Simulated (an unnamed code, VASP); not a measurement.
NbSi in VASP and in the unnamed code

```
Nb Si
1.0
    -0.03860    2.55435    2.55435
     2.55435   -0.03860    2.55435
     2.55435    2.55435   -0.03860
Nb Si
1 1
Direct
  0.00000 0.00000 0.00000
  0.50000 0.50000 0.50000
```

Change from the starting cell: equal xy, yz and zx shear strains of -1.5 %, PAW files.

Alike in both runs: task electric field gradients; functional PBE; k mesh 14 × 14 × 14; occupations fermi-dirac, width 0.05 eV; no spin polarisation.

|  | VASP | unnamed code |
| --- | --- | --- |
| version | VASP 6.6.1 | unnamed code |
| potentials or method | VASP PAW PBE potentials, release 64 (Nb_sv, Si) | PAW with the unnamed code's default frozen-core files, scalar-relativistic |
| plane-wave cutoff (eV) | 520 | 420 |
| valence electrons in the cell | 17 | 17 |

```csv
,VASP,unnamed code,unnamed code less VASP
pressure (GPa),-0.1,0.0,+0.19
"traceless stress, the component that is largest in VASP (GPa)",0.45,0.45,-0.002
size of Vzz on the site where it differs most (V/Å²),2.4,2.0,-0.35
```

With one functional, cell and mesh, what is left measures potentials, basis and numerics.
